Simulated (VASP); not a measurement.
# Cr (I4/mmm) in VASP: notebook

Runs on Cr. Level: PBEsol. Tasks: single point.

All numbers are computed with VASP 6.6.1; they aren't measurements. Logs are shortened: lines on timing, memory, paths and dates and some standing lists are left out, and cuts for length are marked.

### 1 The cell of the first run

The structure is tetragonal, space group I4/mmm (No. 139). The conventional cell has a = 2.884 Å, b = 2.884 Å, c = 2.740 Å, α = 90.00°, β = 90.00°, γ = 90.00°. Within 3.2 Å of Cr (site symmetry 4/mmm) lie 14 Cr at 2.46 to 2.88 Å.

### 2 Single point, PBEsol (strain -0.0500 x Voigt [1, 0, 0, 0, 0, 0])

INCAR

```
PREC = Accurate
ENCUT = 520
EDIFF = 1E-7
ISMEAR = 0
SIGMA = 0.15
LREAL = False
LASPH = True
NELM = 80
ALGO = Fast
ISIF = 2
LWAVE = False
LCHARG = False
GGA = PS
NBANDS = 12
```

KPOINTS

```
regular mesh
0
Gamma
  24 24 24
```

POSCAR

```
Cr
1.0
   -1.3698525000      1.4419500000      1.4419500000
    1.3698525000     -1.4419500000      1.4419500000
    1.3698525000      1.4419500000     -1.4419500000
Cr
1
Direct
    0.0000000000      0.0000000000      0.0000000000
```

Potentials or basis: VASP PAW PBE potentials, release 64 (Cr_pv).

Command:

```console
$ cat potpaw_PBE.64/Cr_pv/POTCAR > POTCAR
$ mpirun -np 1 vasp_std > vasp.out
```

OUTCAR:

```text
PREC = Accurate
   ENCUT = 520
   EDIFF = 1E-7
   ISMEAR = 0
   LREAL = False
   LASPH = True
   NELM = 80
   ISIF = 2
   GGA = PS

 ion  position               nearest neighbor table
   1  0.000  0.000  0.000-

  LATTYP: Found a body centered tetragonal cell.
 ALAT       =     2.8839000000
 C/A-ratio  =     0.9500000000

  Lattice vectors:

 A1 = (  -1.3698525000,   1.4419500000,  -1.4419500000)
 A2 = (  -1.3698525000,  -1.4419500000,   1.4419500000)
 A3 = (   1.3698525000,   1.4419500000,   1.4419500000)

Analysis of symmetry for initial positions (statically):
=====================================================================
 Subroutine PRICEL returns:
 Original cell was already a primitive cell.

 Routine SETGRP: Setting up the symmetry group for a
 body centered tetragonal supercell.

 Subroutine GETGRP returns: Found 16 space group operations
 (whereof 16 operations were pure point group operations)
 out of a pool of 16 trial point group operations.

The static configuration has the point symmetry D_4h.

Analysis of symmetry for dynamics (positions and initial velocities):
=====================================================================
 Subroutine PRICEL returns:
 Original cell was already a primitive cell.

 Routine SETGRP: Setting up the symmetry group for a
 body centered tetragonal supercell.

 Subroutine GETGRP returns: Found 16 space group operations
 (whereof 16 operations were pure point group operations)
 out of a pool of 16 trial point group operations.

The dynamic configuration has the point symmetry D_4h.

 Subroutine INISYM returns: Found 16 space group operations
 (whereof 16 operations are pure point group operations),
 and found     1 'primitive' translations

----------------------------------------------------------------------------------------

                                     Primitive cell

  volume of cell :      11.3929

  direct lattice vectors                    reciprocal lattice vectors
    -1.369852500  1.441950000  1.441950000     0.000000000  0.346752661  0.346752661
     1.369852500 -1.441950000  1.441950000     0.365002801  0.000000000  0.346752661
     1.369852500  1.441950000 -1.441950000     0.365002801  0.346752661  0.000000000

  length of vectors
     2.456610567  2.456610567  2.456610567     0.490382316  0.503452533  0.503452533

  position of ions in fractional coordinates (direct lattice)
     0.000000000  0.000000000  0.000000000

  ion indices of the primitive-cell ions
   primitive index   ion index
                 1           1

----------------------------------------------------------------------------------------

 KPOINTS: regular mesh

Automatic generation of k-mesh.
 Grid dimensions read from file:
 generate k-points for:   24   24   24

 Generating k-lattice:

  Cartesian coordinates                     Fractional coordinates (reciprocal lattice)
     0.000000000  0.014448028  0.014448028     0.041666667  0.000000000  0.000000000
     0.015208450  0.000000000  0.014448028    -0.000000000  0.041666667  0.000000000
     0.015208450  0.014448028  0.000000000    -0.000000000  0.000000000  0.041666667

  Length of vectors
     0.020432597  0.020977189  0.020977189

  Shift w.r.t. Gamma in fractional coordinates (k-lattice)
     0.000000000  0.000000000  0.000000000

 Subroutine IBZKPT returns following result:
 ===========================================

 Found   1063 irreducible k-points:

 Following reciprocal coordinates:
            Coordinates               Weight
  0.000000  0.000000  0.000000      1.000000
  0.041667  0.000000  0.000000      4.000000
  0.083333  0.000000  0.000000      4.000000
  0.125000  0.000000  0.000000      4.000000
  0.166667  0.000000  0.000000      4.000000
  0.208333  0.000000  0.000000      4.000000
[... 16 lines left out ...]
  0.375000  0.041667  0.000000     16.000000
  0.416667  0.041667  0.000000     16.000000
 [... further k-points ...]
   k-points           NKPTS =   1063   k-points in BZ     NKDIM =   1063   number of bands    NBANDS=     12
   number of dos      NEDOS =    301   number of ions     NIONS =      1
   total plane-waves  NPLWV =   5832
   dimension x,y,z NGX =    18 NGY =   18 NGZ =   18
   dimension x,y,z NGXF=    36 NGYF=   36 NGZF=   36
   ions per type =               1
   NGX,Y,Z   is equivalent  to a cutoff of  12.18, 12.18, 12.18 a.u.
   NGXF,Y,Z  is equivalent  to a cutoff of  24.36, 24.36, 24.36 a.u.
 SYSTEM =  unknown system
   PREC   = accura    normal or accurate (medium, high low for compatibility)
   ISTART =      0    job   : 0-new  1-cont  2-samecut
   ICHARG =      2    charge: 1-file 2-atom 10-const
   ISPIN  =      1    spin polarized calculation?
   LNONCOLLINEAR =      F non collinear calculations
   LSORBIT =      F    spin-orbit coupling
   LASPH  =      T    aspherical Exc in radial PAW
   ENCUT  =  520.0 eV  38.22 Ry    6.18 a.u.   4.57  4.57  4.57*2*pi/ulx,y,z
   NELM   =     80;   NELMIN=  2; NELMDL= -5     # of ELM steps
   EDIFF  = 0.1E-06   stopping-criterion for ELM
   LREAL  =      F    real-space projection
   EDIFFG = 0.1E-05   stopping-criterion for IOM
   NSW    =      0    number of steps for IOM
   IBRION =     -1    ionic relax: 0-MD 1-quasi-New 2-CG
   NFREE  =      0    steps in history (QN), initial steepest desc. (CG)
   ISIF   =      2    stress and relaxation
   ISYM   =      2    0-nonsym 1-usesym 2-fastsym
   POTIM  = 0.5000    time-step for ionic-motion
   TEBEG  =    0.0;   TEEND  =   0.0 temperature during run
   PSTRESS=    0.0 pullay stress
   NELECT =      12.0000    total number of electrons
   NUPDOWN=      -1.0000    fix difference up-down
   EMIN   =  10.00;   EMAX   =-10.00  energy-range for DOS
   EFERMI =   0.00;   METHOD = LEGACY
   ISMEAR =     0;   SIGMA  =   0.15  broadening in eV -4-tet -1-fermi 0-gaus
   EFERMI_NEDOS =   21; number of points for ismear=-14 and -15
   IALGO  =     68    algorithm
   IMIX   =      4    mixing-type and parameters
     AMIX     =   0.40;   BMIX     =  1.00
     AMIX_MAG =   1.60;   BMIX_MAG =  1.00
  volume/ion in A,a.u.               =      11.39        76.88
  Fermi-wavevector in a.u.,A,eV,Ry     =   1.665676  3.147671 37.749042  2.774476
  Thomas-Fermi vector in A             =   2.752005
   LORBIT       =      0    0 simple, 1 ext, 2 COOP (PROOUT), +10 PAW based schemes
   GGA     = PS    functional components
   LHFCALC =     F    Hartree Fock is set to
   AEXX    =    0.0000 exact exchange contribution
   IVDW    =     0    specifies the selected vdW correction
   LEPSILON=     F    determine dielectric tensor
   LRPA    =     F    only Hartree local field effects (RPA)
 non-spin polarized calculation
 RMM-DIIS sequential band-by-band and
 Gauss-broadening in eV      SIGMA  =   0.15
  energy-cutoff  :      520.00
  volume of cell :       11.39
 maximum number of plane-waves:       321
   NGX =  9   NGY =  9   NGZ =  9

 number of electron      12.0000003 magnetization

 Free energy of the ion-electron system (eV)
  ---------------------------------------------------
  ext. energy  EPLUGINS =         0.00000000
  ---------------------------------------------------
  free energy    TOTEN  =       -10.21858648 eV

  energy without entropy =      -10.21091685  energy(sigma->0) =      -10.21475167

 E-fermi :  11.0308     XC(G=0): -13.9142

 val. band max:       11.0296469844   @ k =   0.3333  -0.1667   0.1667
 cond. band min:      11.0313445336   @ k =  -0.4583   0.4583   0.2917
 fundamental gap:      0.0016975492
 Fermi energy:        11.0307877020

 k-point     1 :       0.0000    0.0000    0.0000
  band No.  band energies     occupation
      1     -31.5470      2.00000
      2     -31.5470      2.00000
      3     -31.5160      2.00000
      4       3.0890      2.00000
      5       9.8134      2.00000
      6      10.2633      2.00000
      7      10.2633      2.00000
      8      11.9019      0.00000
      9      12.3714      0.00000
     10      18.1201      0.00000
     11      33.0320      0.00000
     12      33.0321      0.00000

 k-point     2 :       0.0417    0.0000    0.0000
  band No.  band energies     occupation
      1     -31.5643      2.00000
      2     -31.5467      2.00000
      3     -31.5208      2.00000
      4       3.1641      2.00000
      5       9.8135      2.00000
      6      10.2369      2.00000
      7      10.3142      2.00000
      8      11.8669      0.00000
      9      12.3680      0.00000
     10      18.1200      0.00000
     11      32.8640      0.00000
     12      33.0357      0.00000

 k-point     3 :       0.0833    0.0000    0.0000
  band No.  band energies     occupation
      1     -31.6150      2.00000
      2     -31.5459      2.00000
      3     -31.5348      2.00000
      4       3.3859      2.00000
      5       9.8093      2.00000
      6      10.1600      2.00000
      7      10.4649      2.00000
      8      11.7737      0.00000
      9      12.3586      0.00000
     10      18.1200      0.00000
     11      32.3560      0.00000
     12      33.0155      0.00000
[... 286 lines left out ...]
 k-point    23 :       0.3750    0.0417    0.0000
  band No.  band energies     occupation
      1     -32.4195      2.00000
      2     -31.7694      2.00000
      3     -31.5394      2.00000
      4       6.5508      2.00000
      5       9.0062      2.00000
      6      10.6356      1.99981
      7      11.8237      0.00000
      8      12.4002      0.00000
      9      13.5523      0.00000
     10      18.1188      0.00000
     11      22.4601      0.00000
     12      29.1618      0.00000

 k-point    24 :       0.4167    0.0417    0.0000
  band No.  band energies     occupation
      1     -32.4793      2.00000
      2     -31.7877      2.00000
      3     -31.5384      2.00000
      4       6.5834      2.00000
      5       8.9251      2.00000
      6      11.1488      0.26600
      7      11.8679      0.00000
      8      12.4629      0.00000
      9      13.8705      0.00000
     10      18.1182      0.00000
     11      21.4299      0.00000
     12      28.8368      0.00000

 [... further k-points ...]

------------------------ aborting loop because EDIFF is reached ----------------------------------------

  FORCE on cell =-STRESS in cart. coord.  units (eV):
  Direction    XX          YY          ZZ          XY          YZ          ZX
  --------------------------------------------------------------------------------------
  -------------------------------------------------------------------------------------
  Total        0.4856810     -0.8622318     -0.8622318      0.0000000      0.0000000      0.0000000
  in kB       68.3010647   -121.2552188   -121.2552188      0.0000000      0.0000000      0.0000000
  external PRESSURE =     -58.0697910 kB  Pullay stress =       0.0000000 kB

 VOLUME and BASIS-vectors are now :
 -----------------------------------------------------------------------------
  energy-cutoff  :      520.00
  volume of cell :       11.39
      direct lattice vectors                 reciprocal lattice vectors
    -1.369852500  1.441950000  1.441950000     0.000000000  0.346752661  0.346752661
     1.369852500 -1.441950000  1.441950000     0.365002801  0.000000000  0.346752661
     1.369852500  1.441950000 -1.441950000     0.365002801  0.346752661  0.000000000

 POSITION                                       TOTAL-FORCE (eV/Angst)
 -----------------------------------------------------------------------------------
      0.00000      0.00000      0.00000         0.000000     -0.000000      0.000000
 -----------------------------------------------------------------------------------
    total drift:                                0.000000      0.000000      0.000000

  FREE ENERGIE OF THE ION-ELECTRON SYSTEM (eV)
  ---------------------------------------------------
  free  energy   TOTEN  =       -10.2185864794 eV

  energy  without entropy=      -10.2109168534  energy(sigma->0) =      -10.21475167
```

Wall time 59 s (1 thread of Intel Xeon 6975P-C (Granite Rapids), shared host); peak memory 0.24 GiB.

Results:

```
Free energy            : -10.2186 eV
Pressure               : -5.8 GPa
Band gap on the k mesh : zero (band 6 reaches 13.51 eV, above the bottom of band 7 at 10.17 eV)
```

Stress tensor (GPa, compression positive):
```
  6.83   0.00   0.00
  0.00 -12.13   0.00
  0.00   0.00 -12.13
```

Caveat: the cell differs from its parent crystal (strain -0.0500 x Voigt [1, 0, 0, 0, 0, 0]); the PAW data sets were made with another functional, which shifts forces and pressure a little; the run has no spin polarisation.

[end of part 1 of 2]
